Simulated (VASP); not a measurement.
# Sc3BP2 (R-3m) in VASP: single point with PBE

Aim: the single point of Sc3BP2 with PBE.

Program: VASP 6.6.1. These are calculated values, not measurements. Logs are shortened: lines on timing, memory, paths and dates and some standing lists are left out, and cuts for length are marked.

## (1) The cell of the first run

The structure is trigonal, space group R-3m (No. 166). The conventional cell has a = 6.513 Å, b = 6.513 Å, c = 8.741 Å, α = 90.00°, β = 90.00°, γ = 120.00°. Within 3.1 Å of Sc (site symmetry 2/m) lie 2 B at 2.38 Å and 2 P at 2.62 Å. Within 3.1 Å of B (site symmetry -3m) lie 6 Sc at 2.38 Å. P (site symmetry 3m) has 1 P at 2.19 Å and 3 Sc at 2.62 Å within 2.9 Å.

The cell was generated, and may not be a known phase.

## (2) Single point, PBE

Input file INCAR:

```
SYSTEM = Sc3BP2
ALGO     = Normal         ! electronic algorithm
EDIFF    = 1E-6           ! SCF threshold, eV
ENCUT    = 500            ! plane-wave cutoff, eV
GGA      = PE             ! functional
GGA_COMPAT= .False.      
ISIF     = 2              ! what is computed and relaxed
ISMEAR   = 0              ! smearing method
LASPH    = .True.         ! aspherical terms in the spheres
LCHARG   = .False.        ! write CHGCAR
LREAL    = .False.        ! projectors in reciprocal space
LWAVE    = .False.        ! write WAVECAR
NBANDS   = 32             ! bands
NELM     = 120            ! most SCF steps
PREC     = Accurate       ! precision mode
SIGMA    = 0.2            ! smearing width, eV
```

Input file KPOINTS:

```
k-points
0
Gamma
  4 4 4
  0 0 0
```

Input file POSCAR:

```
Sc3BP2
1.0
    3.2562590862      1.8800020600      2.9136420550
   -3.2562590862      1.8800020600      2.9136420550
    0.0000000000     -3.7600041200      2.9136420550
Sc B P
3 1 2
Direct
    0.0000000000      0.5000000000      0.0000000000
    0.5000000000      0.0000000000      0.0000000000
    0.0000000000      0.0000000000      0.5000000000
    0.0000000000      0.0000000000      0.0000000000
    0.6252873647      0.6252873647      0.6252873647
    0.3747126353      0.3747126353      0.3747126353
```

Potentials or basis: VASP PAW PBE potentials, release 64 (Sc_sv, B, P).

Command:

```
$ cat potpaw_PBE.64/Sc_sv/POTCAR potpaw_PBE.64/B/POTCAR potpaw_PBE.64/P/POTCAR > POTCAR
$ mpirun -np 1 vasp_std > vasp.out
```

OUTCAR:

```text
SYSTEM = Sc3BP2
   EDIFF = 1E-6
   ENCUT = 500
   GGA = PE
   ISIF = 2
   ISMEAR = 0
   LASPH = .True.
   LREAL = .False.
   NELM = 120
   PREC = Accurate

 ion  position               nearest neighbor table
   1  0.000  0.500  0.000-   4 2.38   4 2.38   6 2.62   5 2.62   2 3.26   2 3.26   3 3.26   3 3.26

   2  0.500  0.000  0.000-   4 2.38   4 2.38   6 2.62   5 2.62   1 3.26   1 3.26   3 3.26   3 3.26

   3  0.000  0.000  0.500-   4 2.38   4 2.38   6 2.62   5 2.62   2 3.26   1 3.26   1 3.26   2 3.26

   4  0.000  0.000  0.000-   1 2.38   2 2.38   1 2.38   2 2.38   3 2.38   3 2.38
   5  0.625  0.625  0.625-   6 2.19   2 2.62   1 2.62   3 2.62
   6  0.375  0.375  0.375-   5 2.19   2 2.62   1 2.62   3 2.62

  LATTYP: Found a trigonal (rhomboedric) cell.
 ALAT       =     4.7567784273
 COS(alpha) =     0.0627789030

  Lattice vectors:

 A1 = (   3.2562590862,   1.8800020600,   2.9136420550)
 A2 = (  -3.2562590862,   1.8800020600,   2.9136420550)
 A3 = (   0.0000000000,  -3.7600041200,   2.9136420550)

Analysis of symmetry for initial positions (statically):
=====================================================================
 Subroutine PRICEL returns:
 Original cell was already a primitive cell.

 Routine SETGRP: Setting up the symmetry group for a
 trigonal (rhombohedral) supercell.

 Subroutine GETGRP returns: Found 12 space group operations
 (whereof 12 operations were pure point group operations)
 out of a pool of 12 trial point group operations.

The static configuration has the point symmetry D_3d.

Analysis of symmetry for dynamics (positions and initial velocities):
=====================================================================
 Subroutine PRICEL returns:
 Original cell was already a primitive cell.

 Routine SETGRP: Setting up the symmetry group for a
 trigonal (rhombohedral) supercell.

 Subroutine GETGRP returns: Found 12 space group operations
 (whereof 12 operations were pure point group operations)
 out of a pool of 12 trial point group operations.

The dynamic configuration has the point symmetry D_3d.

 Subroutine INISYM returns: Found 12 space group operations
 (whereof 12 operations are pure point group operations),
 and found     1 'primitive' translations

----------------------------------------------------------------------------------------

                                     Primitive cell

  volume of cell :     107.0199

  direct lattice vectors                    reciprocal lattice vectors
     3.256259086  1.880002060  2.913642055     0.153550435  0.088652385  0.114404353
    -3.256259086  1.880002060  2.913642055    -0.153550435  0.088652385  0.114404353
     0.000000000 -3.760004120  2.913642055     0.000000000 -0.177304770  0.114404353

  length of vectors
     4.756778427  4.756778427  4.756778427     0.211010278  0.211010278  0.211010278

  position of ions in fractional coordinates (direct lattice)
     1.000000000  0.500000000  1.000000000
     0.500000000  1.000000000  1.000000000
     1.000000000  1.000000000  0.500000000
     0.000000000  0.000000000  0.000000000
     0.625287365  0.625287365  0.625287365
     0.374712635  0.374712635  0.374712635

  ion indices of the primitive-cell ions
   primitive index   ion index
                 1           1
                 2           2
                 3           3
                 4           4
                 5           5
                 6           6

----------------------------------------------------------------------------------------

 KPOINTS: k-points

Automatic generation of k-mesh.
 Grid dimensions read from file:
 generate k-points for:    4    4    4

 Generating k-lattice:

  Cartesian coordinates                     Fractional coordinates (reciprocal lattice)
     0.038387609  0.022163096  0.028601088     0.250000000 -0.000000000 -0.000000000
    -0.038387609  0.022163096  0.028601088    -0.000000000  0.250000000 -0.000000000
     0.000000000 -0.044326193  0.028601088    -0.000000000 -0.000000000  0.250000000

  Length of vectors
     0.052752570  0.052752570  0.052752570

  Shift w.r.t. Gamma in fractional coordinates (k-lattice)
     0.000000000  0.000000000  0.000000000

 Subroutine IBZKPT returns following result:
 ===========================================

 Found     13 irreducible k-points:

 Following reciprocal coordinates:
            Coordinates               Weight
  0.000000  0.000000  0.000000      1.000000
  0.250000  0.000000  0.000000      6.000000
  0.500000  0.000000  0.000000      3.000000
  0.250000  0.250000  0.000000      6.000000
  0.500000  0.250000  0.000000     12.000000
 -0.250000  0.250000  0.000000      6.000000
  0.500000  0.500000  0.000000      3.000000
  0.250000  0.250000  0.250000      2.000000
  0.500000  0.250000  0.250000      6.000000
 -0.250000  0.250000  0.250000      6.000000
  0.500000  0.500000  0.250000      6.000000
 -0.250000  0.500000  0.250000      6.000000
  0.500000  0.500000  0.500000      1.000000
   k-points           NKPTS =     13   k-points in BZ     NKDIM =     13   number of bands    NBANDS=     32
   number of dos      NEDOS =    301   number of ions     NIONS =      6
   total plane-waves  NPLWV =  46656
   dimension x,y,z NGX =    36 NGY =   36 NGZ =   36
   dimension x,y,z NGXF=    72 NGYF=   72 NGZF=   72
   ions per type =               3   1   2
   NGX,Y,Z   is equivalent  to a cutoff of  12.58, 12.58, 12.58 a.u.
   NGXF,Y,Z  is equivalent  to a cutoff of  25.16, 25.16, 25.16 a.u.
 SYSTEM =  Sc3BP2
   PREC   = accura    normal or accurate (medium, high low for compatibility)
   ISTART =      0    job   : 0-new  1-cont  2-samecut
   ICHARG =      2    charge: 1-file 2-atom 10-const
   ISPIN  =      1    spin polarized calculation?
   LNONCOLLINEAR =      F non collinear calculations
   LSORBIT =      F    spin-orbit coupling
   LASPH  =      T    aspherical Exc in radial PAW
   ENCUT  =  500.0 eV  36.75 Ry    6.06 a.u.   8.67  8.67  8.67*2*pi/ulx,y,z
   NELM   =    120;   NELMIN=  2; NELMDL= -5     # of ELM steps
   EDIFF  = 0.1E-05   stopping-criterion for ELM
   LREAL  =      F    real-space projection
[... 7 lines left out ...]
   TEBEG  =    0.0;   TEEND  =   0.0 temperature during run
   PSTRESS=    0.0 pullay stress
   NELECT =      46.0000    total number of electrons
   NUPDOWN=      -1.0000    fix difference up-down
   EMIN   =  10.00;   EMAX   =-10.00  energy-range for DOS
   EFERMI =   0.00;   METHOD = LEGACY
   ISMEAR =     0;   SIGMA  =   0.20  broadening in eV -4-tet -1-fermi 0-gaus
   EFERMI_NEDOS =   21; number of points for ismear=-14 and -15
   IALGO  =     38    algorithm
   IMIX   =      4    mixing-type and parameters
     AMIX     =   0.40;   BMIX     =  1.00
     AMIX_MAG =   1.60;   BMIX_MAG =  1.00
  volume/ion in A,a.u.               =      17.84       120.37
  Fermi-wavevector in a.u.,A,eV,Ry     =   1.235490  2.334737 20.768413  1.526435
  Thomas-Fermi vector in A             =   2.370137
   LORBIT       =      0    0 simple, 1 ext, 2 COOP (PROOUT), +10 PAW based schemes
   GGA     = PE    functional components
   LHFCALC =     F    Hartree Fock is set to
   AEXX    =    0.0000 exact exchange contribution
   IVDW    =     0    specifies the selected vdW correction
   LEPSILON=     F    determine dielectric tensor
   LRPA    =     F    only Hartree local field effects (RPA)
 non-spin polarized calculation
 Gauss-broadening in eV      SIGMA  =   0.20
  energy-cutoff  :      500.00
  volume of cell :      107.02
 maximum number of plane-waves:      2728
 NGX is ok and might be reduce to    36

 number of electron      46.0000000 magnetization

 Free energy of the ion-electron system (eV)
  ---------------------------------------------------
  ext. energy  EPLUGINS =         0.00000000
  ---------------------------------------------------
  free energy    TOTEN  =       -39.84621608 eV

  energy without entropy =      -39.82957303  energy(sigma->0) =      -39.83789456

 E-fermi :   5.4147     XC(G=0): -10.4320

 val. band max:        5.2557363590   @ k =   0.2500   0.2500   0.2500
 cond. band min:       5.5589787446   @ k =   0.2500   0.0000   0.0000
 fundamental gap:      0.3032423856
 Fermi energy:         5.4147208576

 k-point     1 :       0.0000    0.0000    0.0000
  band No.  band energies     occupation
      1     -43.9077      2.00000
      2     -43.8599      2.00000
      3     -43.8599      2.00000
      4     -22.7570      2.00000
      5     -22.7570      2.00000
      6     -22.6794      2.00000
[... 24 lines left out ...]
     31       8.2928      0.00000
     32       9.5022      0.00000

 k-point     2 :       0.2500    0.0000    0.0000
  band No.  band energies     occupation
      1     -43.9016      2.00000
      2     -43.8660      2.00000
      3     -43.8598      2.00000
      4     -22.7526      2.00000
      5     -22.7412      2.00000
      6     -22.6743      2.00000
[... 24 lines left out ...]
     31       8.1446      0.00000
     32       8.4731      0.00000

 k-point     3 :       0.5000    0.0000    0.0000
  band No.  band energies     occupation
      1     -43.8917      2.00000
      2     -43.8759      2.00000
      3     -43.8598      2.00000
      4     -22.7486      2.00000
      5     -22.7126      2.00000
      6     -22.6975      2.00000
[... 24 lines left out ...]
     31       8.4262      0.00000
     32       8.4993      0.00000

 k-point     4 :       0.2500    0.2500    0.0000
  band No.  band energies     occupation
      1     -43.8981      2.00000
      2     -43.8647      2.00000
      3     -43.8644      2.00000
      4     -22.7630      2.00000
      5     -22.7366      2.00000
      6     -22.6677      2.00000
[... 269 lines left out ...]
     31       8.6240      0.00000
     32       8.7995      0.00000

 k-point    12 :      -0.2500    0.5000    0.2500
  band No.  band energies     occupation
      1     -43.8806      2.00000
      2     -43.8799      2.00000
      3     -43.8667      2.00000
      4     -22.7662      2.00000
      5     -22.7401      2.00000
      6     -22.6661      2.00000
[... 24 lines left out ...]
     31       8.2887      0.00000
     32       8.7057      0.00000

 k-point    13 :       0.5000    0.5000    0.5000
  band No.  band energies     occupation
      1     -43.8879      2.00000
      2     -43.8695      2.00000
      3     -43.8695      2.00000
      4     -22.7836      2.00000
      5     -22.7836      2.00000
      6     -22.6949      2.00000
[... 24 lines left out ...]
     31       8.9486      0.00000
     32       8.9494      0.00000

------------------------ aborting loop because EDIFF is reached ----------------------------------------

  FORCE on cell =-STRESS in cart. coord.  units (eV):
  Direction    XX          YY          ZZ          XY          YZ          ZX
  --------------------------------------------------------------------------------------
  -------------------------------------------------------------------------------------
  Total        0.5278933      0.5278933      0.0401114      0.0000000      0.0000000      0.0000000
  in kB        7.9030012      7.9030012      0.6005014      0.0000000      0.0000000      0.0000000
  external PRESSURE =       5.4688346 kB  Pullay stress =       0.0000000 kB

 VOLUME and BASIS-vectors are now :
 -----------------------------------------------------------------------------
  energy-cutoff  :      500.00
  volume of cell :      107.02
      direct lattice vectors                 reciprocal lattice vectors
     3.256259086  1.880002060  2.913642055     0.153550435  0.088652385  0.114404353
    -3.256259086  1.880002060  2.913642055    -0.153550435  0.088652385  0.114404353
     0.000000000 -3.760004120  2.913642055     0.000000000 -0.177304770  0.114404353

 POSITION                                       TOTAL-FORCE (eV/Angst)
 -----------------------------------------------------------------------------------
     -1.62813      0.94000      1.45682         0.000000      0.000000     -0.000000
      1.62813      0.94000      1.45682        -0.000000      0.000000     -0.000000
      0.00000     -1.88000      1.45682        -0.000000      0.000000     -0.000000
      0.00000      0.00000      0.00000        -0.000000      0.000000     -0.000000
      0.00000      0.00000      5.46559        -0.000000     -0.000000     -0.059265
      0.00000      0.00000      3.27534        -0.000000      0.000000      0.059265
 -----------------------------------------------------------------------------------
    total drift:                               -0.000000      0.000000     -0.000000

  FREE ENERGIE OF THE ION-ELECTRON SYSTEM (eV)
  ---------------------------------------------------
  free  energy   TOTEN  =       -39.8462160798 eV

  energy  without entropy=      -39.8295730343  energy(sigma->0) =      -39.83789456
```

Wall time 51 s (1 thread of Intel Xeon 8481C, shared host); peak memory 0.21 GiB.

Results:

```yaml
Free_energy: -39.8462 eV
Pressure: 0.5 GPa
Largest_force: 0.059 eV/Å
Band_gap_on_the_k_mesh: 0.30 eV (least direct gap 0.38 eV)
```

Forces in eV/Å, atoms in the order of the input:
```
Sc   0.000  0.000  0.000
Sc   0.000  0.000  0.000
Sc   0.000  0.000  0.000
B    0.000  0.000  0.000
P    0.000  0.000 -0.059
P    0.000  0.000  0.059
```

Stress tensor (GPa, compression positive):
```
0.79 0.00 0.00
0.00 0.79 0.00
0.00 0.00 0.06
```
